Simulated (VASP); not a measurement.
# SiGe in VASP: single point with PBE+D3(BJ)

Aim: the single point of SiGe with PBE+D3(BJ).

All numbers are computed with VASP 6.6.1; they aren't measurements. Logs are shortened: lines on timing, memory, paths and dates and some standing lists are left out, and cuts for length are marked.

### 1 The cell of the first run

The cell holds a slab with vacuum, 4 atoms: a = 3.921 Å, b = 3.921 Å, c = 18.676 Å, α = 90.00°, β = 90.00°, γ = 120.00°.

### 2 Single point, PBE+D3(BJ)

INCAR reads:

```
PREC     = Accurate       # precision mode
ENCUT    = 410            # plane-wave cutoff, eV
EDIFF    = 1E-6           # SCF threshold, eV
ISMEAR   = 0              # smearing method
SIGMA    = 0.1            # smearing width, eV
LREAL    = False          # projectors in reciprocal space
LASPH    = True           # aspherical terms in the spheres
NELM     = 120            # most SCF steps
ALGO     = Normal         # electronic algorithm
ISIF     = 2              # what is computed and relaxed
LWAVE    = False          # write WAVECAR
LCHARG   = False          # write CHGCAR
LDIPOL   = True         
IDIPOL   = 3            
DIPOL    = 0.5 0.5 0.344
GGA      = PE             # functional
IVDW     = 12             # dispersion correction
NBANDS   = 26             # bands
GGA_COMPAT= False        
NELMDL   = -8
```

KPOINTS reads:

```
Automatic mesh
0
Gamma
  14 14 1
```

POSCAR reads:

```
SiGe
1.0
    3.9205605130      0.0000000000      0.0000000000
   -1.9602802565      3.3953050013      0.0000000000
    0.0000000000      0.0000000000     18.6764418172
Si Ge
2 2
Direct
    0.3333333333      0.6666666666      0.2847643681
    1.0000000000      0.5000000000      0.4440982646
    0.6666666667      0.3333333333      0.2409452531
    0.6666666667      0.8333333333      0.4047645948
```

Potentials or basis: VASP PAW PBE potentials, release 64 (Si, Ge_d).

Started as:

```bash
> cat potpaw_PBE.64/Si/POTCAR potpaw_PBE.64/Ge_d/POTCAR > POTCAR
> mpirun -np 1 vasp_std > vasp.out
```

OUTCAR:

```text
PREC = Accurate
   ENCUT = 410
   EDIFF = 1E-6
   ISMEAR = 0
   LREAL = False
   LASPH = True
   NELM = 120
   ISIF = 2
   GGA = PE
   IVDW = 12
   NELMDL = -8
 IVDW          = 12

 ion  position               nearest neighbor table
   1  0.333  0.667  0.285-   3 2.41   3 2.41   3 2.41   4 2.51
   2  0.000  0.500  0.444-   4 2.38   4 2.38   4 2.38
   3  0.667  0.333  0.241-   1 2.41   1 2.41   1 2.41
   4  0.667  0.833  0.405-   2 2.38   2 2.38   2 2.38   1 2.51

  LATTYP: Found a hexagonal cell.
 ALAT       =     3.9205605130
 C/A-ratio  =     4.7637172683

  Lattice vectors:

 A1 = (   3.9205605130,   0.0000000000,   0.0000000000)
 A2 = (  -1.9602802565,   3.3953050013,   0.0000000000)
 A3 = (   0.0000000000,   0.0000000000,  18.6764418172)

Analysis of symmetry for initial positions (statically):
=====================================================================
 Subroutine PRICEL returns:
 Original cell was already a primitive cell.

 Routine SETGRP: Setting up the symmetry group for a
 hexagonal supercell.

 Subroutine GETGRP returns: Found  2 space group operations
 (whereof  2 operations were pure point group operations)
 out of a pool of 24 trial point group operations.

The static configuration has the point symmetry C_1h.

Analysis of symmetry for dynamics (positions and initial velocities):
=====================================================================
 Subroutine PRICEL returns:
 Original cell was already a primitive cell.

 Routine SETGRP: Setting up the symmetry group for a
 hexagonal supercell.

 Subroutine GETGRP returns: Found  2 space group operations
 (whereof  2 operations were pure point group operations)
 out of a pool of 24 trial point group operations.

The dynamic configuration has the point symmetry C_1h.

 Subroutine INISYM returns: Found  2 space group operations
 (whereof  2 operations are pure point group operations),
 and found     1 'primitive' translations

----------------------------------------------------------------------------------------

                                     Primitive cell

  volume of cell :     248.6114

  direct lattice vectors                    reciprocal lattice vectors
     3.920560513  0.000000000  0.000000000     0.255065569  0.147262175  0.000000000
    -1.960280256  3.395305001  0.000000000     0.000000000  0.294524350  0.000000000
     0.000000000  0.000000000 18.676441817     0.000000000  0.000000000  0.053543390

  length of vectors
     3.920560513  3.920560513 18.676441817     0.294524350  0.294524350  0.053543390

  position of ions in fractional coordinates (direct lattice)
     0.333333333  0.666666667  0.284764368
     0.000000000  0.500000000  0.444098265
     0.666666667  0.333333333  0.240945253
     0.666666667  0.833333333  0.404764595

  ion indices of the primitive-cell ions
   primitive index   ion index
                 1           1
                 2           2
                 3           3
                 4           4

----------------------------------------------------------------------------------------

 KPOINTS: Automatic mesh

Automatic generation of k-mesh.
 Grid dimensions read from file:
 generate k-points for:   14   14    1

 Generating k-lattice:

  Cartesian coordinates                     Fractional coordinates (reciprocal lattice)
     0.018218969  0.010518727  0.000000000     0.071428571  0.000000000  0.000000000
     0.000000000  0.021037454  0.000000000     0.000000000  0.071428571  0.000000000
     0.000000000  0.000000000  0.053543390     0.000000000  0.000000000  1.000000000

  Length of vectors
     0.021037454  0.021037454  0.053543390

  Shift w.r.t. Gamma in fractional coordinates (k-lattice)
     0.000000000  0.000000000  0.000000000

 Subroutine IBZKPT returns following result:
 ===========================================

 Found     57 irreducible k-points:

 Following reciprocal coordinates:
            Coordinates               Weight
  0.000000  0.000000  0.000000      1.000000
  0.071429  0.000000  0.000000      2.000000
  0.000000  0.071429  0.000000      4.000000
  0.142857 -0.000000  0.000000      2.000000
  0.000000  0.142857  0.000000      4.000000
  0.214286  0.000000  0.000000      2.000000
[... 16 lines left out ...]
 -0.285714  0.214286  0.000000      4.000000
  0.285714  0.071429  0.000000      4.000000
 [... further k-points ...]
   k-points           NKPTS =     57   k-points in BZ     NKDIM =     57   number of bands    NBANDS=     26
   number of dos      NEDOS =    301   number of ions     NIONS =      4
   total plane-waves  NPLWV =  98784
   dimension x,y,z NGX =    28 NGY =   28 NGZ =  126
   dimension x,y,z NGXF=    56 NGYF=   56 NGZF=  252
   ions per type =               2   2
   NGX,Y,Z   is equivalent  to a cutoff of  11.87, 11.87, 11.22 a.u.
   NGXF,Y,Z  is equivalent  to a cutoff of  23.75, 23.75, 22.43 a.u.
 SYSTEM =  unknown system
   PREC   = accura    normal or accurate (medium, high low for compatibility)
   ISTART =      0    job   : 0-new  1-cont  2-samecut
   ICHARG =      2    charge: 1-file 2-atom 10-const
   ISPIN  =      1    spin polarized calculation?
   LNONCOLLINEAR =      F non collinear calculations
   LSORBIT =      F    spin-orbit coupling
   LASPH  =      T    aspherical Exc in radial PAW
   ENCUT  =  410.0 eV  30.13 Ry    5.49 a.u.   6.47  6.47 30.83*2*pi/ulx,y,z
   NELM   =    120;   NELMIN=  2; NELMDL= -8     # of ELM steps
   EDIFF  = 0.1E-05   stopping-criterion for ELM
   LREAL  =      F    real-space projection
   EDIFFG = 0.1E-04   stopping-criterion for IOM
   NSW    =      0    number of steps for IOM
   IBRION =     -1    ionic relax: 0-MD 1-quasi-New 2-CG
   NFREE  =      0    steps in history (QN), initial steepest desc. (CG)
   ISIF   =      2    stress and relaxation
   ISYM   =      2    0-nonsym 1-usesym 2-fastsym
   POTIM  = 0.5000    time-step for ionic-motion
   TEBEG  =    0.0;   TEEND  =   0.0 temperature during run
   PSTRESS=    0.0 pullay stress
   NELECT =      36.0000    total number of electrons
   NUPDOWN=      -1.0000    fix difference up-down
   EMIN   =  10.00;   EMAX   =-10.00  energy-range for DOS
   EFERMI =   0.00;   METHOD = LEGACY
   ISMEAR =     0;   SIGMA  =   0.10  broadening in eV -4-tet -1-fermi 0-gaus
   EFERMI_NEDOS =   21; number of points for ismear=-14 and -15
   IALGO  =     38    algorithm
   IMIX   =      4    mixing-type and parameters
     AMIX     =   0.40;   BMIX     =  1.00
     AMIX_MAG =   1.60;   BMIX_MAG =  1.00
  volume/ion in A,a.u.               =      62.15       419.43
  Fermi-wavevector in a.u.,A,eV,Ry     =   0.859677  1.624554 10.055311  0.739045
  Thomas-Fermi vector in A             =   1.977068
   LORBIT       =      0    0 simple, 1 ext, 2 COOP (PROOUT), +10 PAW based schemes
   GGA     = PE    functional components
   LHFCALC =     F    Hartree Fock is set to
   AEXX    =    0.0000 exact exchange contribution
   IVDW    =    12    specifies the selected vdW correction
   LEPSILON=     F    determine dielectric tensor
   LRPA    =     F    only Hartree local field effects (RPA)
 non-spin polarized calculation
 Gauss-broadening in eV      SIGMA  =   0.10
  energy-cutoff  :      410.00
  volume of cell :      248.61
 maximum number of plane-waves:      4741
 NGX is ok and might be reduce to    28
   NGX = 13   NGY = 13   NGZ = 61

 dipolmoment           0.000000      0.000000      0.032680 electrons x Angstroem

 number of electron      35.9999996 magnetization

 dipolmoment           0.000000      0.000000     -0.010409 electrons x Angstroem

 Free energy of the ion-electron system (eV)
  ---------------------------------------------------
  ext. energy  EPLUGINS =         0.00000000
  ---------------------------------------------------
  free energy    TOTEN  =       -17.90448121 eV

  energy without entropy =      -17.90442658  energy(sigma->0) =      -17.90445389

 E-fermi :  -1.1957     XC(G=0):  -4.0876

 val. band max:       -1.3880510331   @ k =  -0.2143   0.4286   0.0000
 cond. band min:      -1.0183783835   @ k =   0.3571   0.0000   0.0000
 fundamental gap:      0.3696726496
 Fermi energy:        -1.1957431994

 k-point     1 :       0.0000    0.0000    0.0000
  band No.  band energies     occupation
      1     -25.7492      2.00000
      2     -25.7345      2.00000
      3     -25.7177      2.00000
      4     -25.6965      2.00000
      5     -25.6934      2.00000
      6     -25.3742      2.00000
[... 18 lines left out ...]
     25       2.6266      0.00000
     26       3.1239      0.00000

 k-point     2 :       0.0714    0.0000    0.0000
  band No.  band energies     occupation
      1     -25.7489      2.00000
      2     -25.7347      2.00000
      3     -25.7176      2.00000
      4     -25.6961      2.00000
      5     -25.6935      2.00000
      6     -25.3739      2.00000
[... 18 lines left out ...]
     25       2.8577      0.00000
     26       3.1703      0.00000

 k-point     3 :       0.0000    0.0714    0.0000
  band No.  band energies     occupation
      1     -25.7490      2.00000
      2     -25.7344      2.00000
      3     -25.7178      2.00000
      4     -25.6965      2.00000
      5     -25.6931      2.00000
      6     -25.3739      2.00000
[... 572 lines left out ...]
 k-point    23 :      -0.2857    0.2143    0.0000
  band No.  band energies     occupation
      1     -25.7470      2.00000
      2     -25.7346      2.00000
      3     -25.7187      2.00000
      4     -25.6959      2.00000
      5     -25.6901      2.00000
      6     -25.3715      2.00000
[... 18 lines left out ...]
     25       3.8868      0.00000
     26       4.1289      0.00000

 k-point    24 :       0.2857    0.0714    0.0000
  band No.  band energies     occupation
      1     -25.7454      2.00000
      2     -25.7369      2.00000
      3     -25.7177      2.00000
      4     -25.6942      2.00000
      5     -25.6901      2.00000
      6     -25.3698      2.00000
[... 18 lines left out ...]
     25       4.3605      0.00000
     26       4.6414      0.00000

 [... further k-points ...]

------------------------ aborting loop because EDIFF is reached ----------------------------------------

 vacuum level on the upper side and lower side of the slab       (xc-potential included)        -0.210        -0.067

 Edisp (eV)   -0.96783

 E8    (eV) :    -0.4379

  FORCE on cell =-STRESS in cart. coord.  units (eV):
  Direction    XX          YY          ZZ          XY          YZ          ZX
  --------------------------------------------------------------------------------------
  -------------------------------------------------------------------------------------
  Total      -0.15542    -0.24756    -0.08025     0.07979     0.18384     0.31841
  in kB      -1.00161    -1.59537    -0.51719     0.51421     1.18473     2.05202
  external pressure =       -1.04 kB  Pullay stress =        0.00 kB

 VOLUME and BASIS-vectors are now :
 -----------------------------------------------------------------------------
  energy-cutoff  :      410.00
  volume of cell :      248.61
      direct lattice vectors                 reciprocal lattice vectors
     3.920560513  0.000000000  0.000000000     0.255065569  0.147262175  0.000000000
    -1.960280256  3.395305001  0.000000000     0.000000000  0.294524350  0.000000000
     0.000000000  0.000000000 18.676441817     0.000000000  0.000000000  0.053543390

 POSITION                                       TOTAL-FORCE (eV/Angst)
 -----------------------------------------------------------------------------------
     -0.00000      2.26354      5.31839         0.186805      0.107852     -0.019440
     -0.98014      1.69765      8.29418        -0.025070     -0.014474      0.002077
      1.96028      1.13177      4.50000        -0.246872     -0.142532      0.000920
      0.98014      2.82942      7.55956         0.085137      0.049154      0.016442
 -----------------------------------------------------------------------------------
    total drift:                               -0.000038     -0.000021      0.001881

  FREE ENERGIE OF THE ION-ELECTRON SYSTEM (eV)
  ---------------------------------------------------
  free  energy   TOTEN  =       -18.8723107783 eV

  energy  without entropy=      -18.8722561447  energy(sigma->0) =      -18.87228346

 vacuum level on the upper side and lower side of the slab         3.240         3.390
```

Run time: 13 min. Hardware: 1 thread of Intel Xeon 8259CL, shared host; peak memory 0.45 GiB.

What came out:

| Quantity | Value |
| --- | --- |
| Free energy | -18.8723 eV |
| Largest force | 0.285 eV/Å |
| Band gap on the k mesh | 0.37 eV (least direct gap 0.49 eV) |
| Dispersion energy per atom | -0.242 eV |

Forces on the atoms (eV/Å):
```
Si   0.187  0.108 -0.019
Si  -0.025 -0.014  0.002
Ge  -0.247 -0.143  0.001
Ge   0.085  0.049  0.016
```

Levels at points of the mesh, in eV from the valence-band top:
```tsv
k point	band 16	band 17	band 18	band 19	band 20	band 21
(0.00, 0.00, 0.00)	-0.77	-0.43	-0.09	1.38	1.84	2.11
(0.50, 0.00, 0.00)	-2.51	-1.38	-1.27	0.53	1.68	2.26
(0.00, 0.50, 0.00)	-2.15	-1.78	-0.79	0.67	1.26	1.74
```

Caveat: semilocal functionals underestimate gaps, and a narrow one can read as zero.
